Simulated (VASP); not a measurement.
# Fe (P6_3/mmc) in VASP: relaxation of cell and atoms with PBE

Aim: the relaxation of cell and atoms of Fe with PBE.

Everything below comes from runs of VASP 6.6.1. Logs are shortened: lines on timing, memory, paths and dates and some standing lists are left out, and cuts for length are marked.

**1. The cell of the first run**

Symmetry: P6_3/mmc, No. 194, hexagonal system. The conventional cell has a = 2.470 Å, b = 2.470 Å, c = 3.900 Å, α = 90.00°, β = 90.00°, γ = 120.00°. Within 3.2 Å of Fe (site symmetry -6m2) lie 12 Fe at 2.42 to 2.47 Å.

**2. Relaxation of cell and atoms, PBE**

The input, INCAR:

```
PREC = Accurate
ENCUT = 600
EDIFF = 1E-7
ISMEAR = -1
SIGMA = 0.1
LREAL = F
LASPH = T
NELM = 120
ALGO = Normal
ISIF = 3
LWAVE = F
LCHARG = F
GGA = PE
IBRION = 2
NSW = 80
EDIFFG = -0.01
GGA_COMPAT = F
NELMIN = 4
```

The input, KPOINTS:

```
regular mesh
0
Gamma
  6 6 4
```

The input, POSCAR:

```
Fe
1.0
    1.2350000000     -2.1390827473      0.0000000000
    1.2350000000      2.1390827473      0.0000000000
    0.0000000000      0.0000000000      3.9000000000
Fe
2
Direct
    0.3333333333      0.6666666667      0.2500000000
    0.6666666667      0.3333333333      0.7500000000
```

Potentials or basis: VASP PAW PBE potentials, release 64 (Fe).

Command:

```bash
$ cat potpaw_PBE.64/Fe/POTCAR > POTCAR
$ mpirun -np 1 vasp_std > vasp.out
```

OUTCAR:

```text
PREC = Accurate
   ENCUT = 600
   EDIFF = 1E-7
   ISMEAR = -1
   LREAL = F
   LASPH = T
   NELM = 120
   ISIF = 3
   GGA = PE
   IBRION = 2
   NSW = 80
   EDIFFG = -0.01
   NELMIN = 4

 ion  position               nearest neighbor table
   1  0.333  0.667  0.250-   2 2.42   2 2.42   2 2.42   2 2.42   2 2.42   2 2.42
   2  0.667  0.333  0.750-   1 2.42   1 2.42   1 2.42   1 2.42   1 2.42   1 2.42

  LATTYP: Found a hexagonal cell.
 ALAT       =     2.4700000000
 C/A-ratio  =     1.5789473684

  Lattice vectors:

 A1 = (   1.2350000000,  -2.1390827473,   0.0000000000)
 A2 = (   1.2350000000,   2.1390827473,   0.0000000000)
 A3 = (   0.0000000000,   0.0000000000,   3.9000000000)

Analysis of symmetry for initial positions (statically):
=====================================================================
 Subroutine PRICEL returns:
 Original cell was already a primitive cell.

 Routine SETGRP: Setting up the symmetry group for a
 hexagonal supercell.

 Subroutine GETGRP returns: Found 24 space group operations
 (whereof 12 operations were pure point group operations)
 out of a pool of 24 trial point group operations.

The static configuration has the point symmetry D_3d.
 The point group associated with its full space group is D_6h.

Analysis of symmetry for dynamics (positions and initial velocities):
=====================================================================
 Subroutine PRICEL returns:
 Original cell was already a primitive cell.

 Routine SETGRP: Setting up the symmetry group for a
 hexagonal supercell.

 Subroutine GETGRP returns: Found 24 space group operations
 (whereof 12 operations were pure point group operations)
 out of a pool of 24 trial point group operations.

The dynamic configuration has the point symmetry D_3d.
 The point group associated with its full space group is D_6h.

 Subroutine INISYM returns: Found 24 space group operations
 (whereof 12 operations are pure point group operations),
 and found     1 'primitive' translations

----------------------------------------------------------------------------------------

                                     Primitive cell

  volume of cell :      20.6058

  direct lattice vectors                    reciprocal lattice vectors
     1.235000000 -2.139082747  0.000000000     0.404858300 -0.233745048  0.000000000
     1.235000000  2.139082747  0.000000000     0.404858300  0.233745048  0.000000000
     0.000000000  0.000000000  3.900000000     0.000000000  0.000000000  0.256410256

  length of vectors
     2.470000000  2.470000000  3.900000000     0.467490097  0.467490097  0.256410256

  position of ions in fractional coordinates (direct lattice)
     0.333333333  0.666666667  0.250000000
     0.666666667  0.333333333  0.750000000

  ion indices of the primitive-cell ions
   primitive index   ion index
                 1           1
                 2           2

----------------------------------------------------------------------------------------

 KPOINTS: regular mesh

Automatic generation of k-mesh.
 Grid dimensions read from file:
 generate k-points for:    6    6    4

 Generating k-lattice:

  Cartesian coordinates                     Fractional coordinates (reciprocal lattice)
     0.067476383 -0.038957508  0.000000000     0.166666667 -0.000000000  0.000000000
     0.067476383  0.038957508  0.000000000    -0.000000000  0.166666667  0.000000000
     0.000000000  0.000000000  0.064102564     0.000000000  0.000000000  0.250000000

  Length of vectors
     0.077915016  0.077915016  0.064102564

  Shift w.r.t. Gamma in fractional coordinates (k-lattice)
     0.000000000  0.000000000  0.000000000

 Subroutine IBZKPT returns following result:
 ===========================================

 Found     21 irreducible k-points:

 Following reciprocal coordinates:
            Coordinates               Weight
  0.000000  0.000000  0.000000      1.000000
  0.166667 -0.000000  0.000000      6.000000
  0.333333  0.000000  0.000000      6.000000
  0.500000 -0.000000  0.000000      3.000000
  0.166667  0.166667  0.000000      6.000000
  0.333333  0.166667  0.000000     12.000000
[... 13 lines left out ...]
  0.333333  0.166667  0.500000     12.000000
  0.333333  0.333333  0.500000      2.000000
   k-points           NKPTS =     21   k-points in BZ     NKDIM =     21   number of bands    NBANDS=     12
   number of dos      NEDOS =    301   number of ions     NIONS =      2
   total plane-waves  NPLWV =  12800
   dimension x,y,z NGX =    20 NGY =   20 NGZ =   32
   dimension x,y,z NGXF=    40 NGYF=   40 NGZF=   64
   ions per type =               2
   NGX,Y,Z   is equivalent  to a cutoff of  13.46, 13.46, 13.64 a.u.
   NGXF,Y,Z  is equivalent  to a cutoff of  26.92, 26.92, 27.28 a.u.
 SYSTEM =  unknown system
   PREC   = accura    normal or accurate (medium, high low for compatibility)
   ISTART =      0    job   : 0-new  1-cont  2-samecut
   ICHARG =      2    charge: 1-file 2-atom 10-const
   ISPIN  =      1    spin polarized calculation?
   LNONCOLLINEAR =      F non collinear calculations
   LSORBIT =      F    spin-orbit coupling
   LASPH  =      T    aspherical Exc in radial PAW
   ENCUT  =  600.0 eV  44.10 Ry    6.64 a.u.   4.93  4.93  7.79*2*pi/ulx,y,z
   NELM   =    120;   NELMIN=  4; NELMDL= -5     # of ELM steps
   EDIFF  = 0.1E-06   stopping-criterion for ELM
   LREAL  =      F    real-space projection
   EDIFFG = -.1E-01   stopping-criterion for IOM
   NSW    =     80    number of steps for IOM
   IBRION =      2    ionic relax: 0-MD 1-quasi-New 2-CG
   NFREE  =      1    steps in history (QN), initial steepest desc. (CG)
   ISIF   =      3    stress and relaxation
   ISYM   =      2    0-nonsym 1-usesym 2-fastsym
   POTIM  = 0.5000    time-step for ionic-motion
   TEBEG  =    0.0;   TEEND  =   0.0 temperature during run
   PSTRESS=    0.0 pullay stress
   NELECT =      16.0000    total number of electrons
   NUPDOWN=      -1.0000    fix difference up-down
   EMIN   =  10.00;   EMAX   =-10.00  energy-range for DOS
   EFERMI =   0.00;   METHOD = LEGACY
   ISMEAR =    -1;   SIGMA  =   0.10  broadening in eV -4-tet -1-fermi 0-gaus
   EFERMI_NEDOS =   21; number of points for ismear=-14 and -15
   IALGO  =     38    algorithm
   IMIX   =      4    mixing-type and parameters
     AMIX     =   0.40;   BMIX     =  1.00
     AMIX_MAG =   1.60;   BMIX_MAG =  1.00
  volume/ion in A,a.u.               =      10.30        69.53
  Fermi-wavevector in a.u.,A,eV,Ry     =   1.504706  2.843483 30.805514  2.264141
  Thomas-Fermi vector in A             =   2.615651
   LORBIT       =      0    0 simple, 1 ext, 2 COOP (PROOUT), +10 PAW based schemes
   GGA     = PE    functional components
   LHFCALC =     F    Hartree Fock is set to
   AEXX    =    0.0000 exact exchange contribution
   IVDW    =     0    specifies the selected vdW correction
   LEPSILON=     F    determine dielectric tensor
   LRPA    =     F    only Hartree local field effects (RPA)
 conjugate gradient relaxation of ions
 non-spin polarized calculation
  energy-cutoff  :      600.00
  volume of cell :       20.61
 maximum number of plane-waves:       702
 NGX is ok and might be reduce to    20
   NGX =  9   NGY =  9   NGZ = 15

--------------------------------------- Ionic step        1  -------------------------------------------

 number of electron      15.9999998 magnetization

 Free energy of the ion-electron system (eV)
  ---------------------------------------------------
  ext. energy  EPLUGINS =         0.00000000
  ---------------------------------------------------
  free energy    TOTEN  =       -16.32265114 eV

  energy without entropy =      -16.20957370  energy(sigma->0) =      -16.26611242

------------------------ aborting loop because EDIFF is reached ----------------------------------------

  FORCE on cell =-STRESS in cart. coord.  units (eV):
  Direction    XX          YY          ZZ          XY          YZ          ZX
  --------------------------------------------------------------------------------------
  -------------------------------------------------------------------------------------
  Total       -0.2286106     -0.2286106     -0.4876209      0.0000000      0.0000000      0.0000000
  in kB      -17.7753387    -17.7753387    -37.9143645      0.0000000      0.0000000      0.0000000
  external PRESSURE =     -24.4883473 kB  Pullay stress =       0.0000000 kB

 VOLUME and BASIS-vectors are now :
 -----------------------------------------------------------------------------
  energy-cutoff  :      600.00
  volume of cell :       20.61
      direct lattice vectors                 reciprocal lattice vectors
     1.235000000 -2.139082747  0.000000000     0.404858300 -0.233745048  0.000000000
     1.235000000  2.139082747  0.000000000     0.404858300  0.233745048  0.000000000
     0.000000000  0.000000000  3.900000000     0.000000000  0.000000000  0.256410256

 POSITION                                       TOTAL-FORCE (eV/Angst)
 -----------------------------------------------------------------------------------
      1.23500      0.71303      0.97500         0.000000      0.000000      0.000000
      1.23500     -0.71303      2.92500        -0.000000     -0.000000      0.000000
 -----------------------------------------------------------------------------------
    total drift:                               -0.000000      0.000000     -0.000000

  FREE ENERGIE OF THE ION-ELECTRON SYSTEM (eV)
  ---------------------------------------------------
  free  energy   TOTEN  =       -16.3226511411 eV
[... 53 lines left out ...]
 VOLUME and BASIS-vectors are now :
 -----------------------------------------------------------------------------
  energy-cutoff  :      600.00
  volume of cell :       20.41
      direct lattice vectors                 reciprocal lattice vectors
     1.232204450 -2.134240713  0.000000000     0.405776817 -0.234275355  0.000000000
     1.232204450  2.134240713 -0.000000000     0.405776817  0.234275355  0.000000000
    -0.000000000  0.000000000  3.881169979     0.000000000  0.000000000  0.257654265

 POSITION                                       TOTAL-FORCE (eV/Angst)
 -----------------------------------------------------------------------------------
      1.23220      0.71141      0.97029         0.000000      0.000000      0.000000
      1.23220     -0.71141      2.91088        -0.000000     -0.000000      0.000000
 -----------------------------------------------------------------------------------
    total drift:                               -0.000000      0.000000     -0.000000

  FREE ENERGIE OF THE ION-ELECTRON SYSTEM (eV)
  ---------------------------------------------------
  free  energy   TOTEN  =       -16.3243725176 eV

  energy  without entropy=      -16.2130505614  energy(sigma->0) =      -16.26871154

--------------------------------------- Ionic step        4  -------------------------------------------

 number of electron      15.9999995 magnetization

 Free energy of the ion-electron system (eV)
  ---------------------------------------------------
  ext. energy  EPLUGINS =         0.00000000
  ---------------------------------------------------
  free energy    TOTEN  =       -16.32445331 eV

  energy without entropy =      -16.21372975  energy(sigma->0) =      -16.26909153

 E-fermi :   6.9932     XC(G=0): -13.7755

 val. band max:        6.9230193104   @ k =   0.3333   0.0000   0.2500
 cond. band min:       6.9960807835   @ k =   0.5000  -0.0000   0.5000
 fundamental gap:      0.0730614731
 Fermi energy:         6.9932497502

 k-point     1 :       0.0000    0.0000    0.0000
  band No.  band energies     occupation
      1      -2.0202      2.00000
      2       1.9750      2.00000
      3       5.2502      2.00000
      4       5.2502      2.00000
      5       5.4205      2.00000
      6       5.7247      1.99999
      7       5.7247      1.99999
      8       6.0256      1.99987
      9       6.0256      1.99987
     10       7.5055      0.01185
     11       7.6067      0.00432
     12       7.6067      0.00432

 k-point     2 :       0.1667   -0.0000    0.0000
  band No.  band energies     occupation
      1      -1.0288      2.00000
      2       2.5428      2.00000
      3       4.5512      2.00000
      4       4.8696      2.00000
      5       5.4626      2.00000
      6       5.6888      2.00000
      7       5.7991      1.99999
      8       5.9872      1.99991
      9       6.0293      1.99987
     10       6.1988      1.99929
     11       7.7575      0.00096
     12      10.8986      0.00000
[... 296 lines left out ...]
 VOLUME and BASIS-vectors are now :
 -----------------------------------------------------------------------------
  energy-cutoff  :      600.00
  volume of cell :       20.43
      direct lattice vectors                 reciprocal lattice vectors
     1.233580634 -2.136624333 -0.000000000     0.405324132 -0.234013997 -0.000000000
     1.233580634  2.136624333 -0.000000000     0.405324132  0.234013997  0.000000000
    -0.000000000 -0.000000000  3.875392980     0.000000000 -0.000000000  0.258038347

 POSITION                                       TOTAL-FORCE (eV/Angst)
 -----------------------------------------------------------------------------------
      1.23358      0.71221      0.96885        -0.000000      0.000000      0.000000
      1.23358     -0.71221      2.90654         0.000000     -0.000000     -0.000000
 -----------------------------------------------------------------------------------
    total drift:                               -0.000000      0.000000     -0.000000

  FREE ENERGIE OF THE ION-ELECTRON SYSTEM (eV)
  ---------------------------------------------------
  free  energy   TOTEN  =       -16.3244533120 eV

  energy  without entropy=      -16.2137297504  energy(sigma->0) =      -16.26909153

 reached required accuracy - stopping structural energy minimisation
```

It took 10 s on 1 thread of Intel Xeon 6975P-C (Granite Rapids), shared host; peak memory 0.13 GiB.

What came out:

```
Free energy                            : -16.3245 eV
Relaxed volume                         : 10.21 Å³/atom
Relaxed cell                           : a = 2.467 Å, b = 2.467 Å, c = 3.875 Å, α = 90.00°, β = 90.00°, γ = 120.00°
Space group after relaxing (to 0.05 Å) : P6_3/mmc (No. 194)
Energy gained by relaxing              : 0.9 meV/atom
Ionic steps                            : 4
Pressure after relaxing                : 0.0 GPa
Band gap on the k mesh                 : zero (band 8 reaches 7.69 eV, above the bottom of band 9 at 6.03 eV)
```

Stress tensor (GPa, compression positive):
```
-0.09  0.00  0.00
 0.00 -0.09  0.00
 0.00  0.00  0.12
```

The path:
```tsv
step	energy change (eV)	largest force (eV/Å)	pressure (GPa)	volume (Å³)
1	0.0000	0.0000	-2.45	20.61
2	0.0019	0.0000	4.18	20.14
3	-0.0017	0.0000	0.18	20.41
4	-0.0018	0.0000	-0.02	20.43
```

Final structure:
```
Fe
1.0
     1.23358   -2.13662    0.00000
     1.23358    2.13662    0.00000
     0.00000    0.00000    3.87539
Fe
2
Cartesian
  1.2336 0.7122 0.9688
  1.2336 -0.7122 2.9065
```

Caveat: the k points lie up to 0.49 Å⁻¹ apart in the final cell; the run has no spin polarisation.
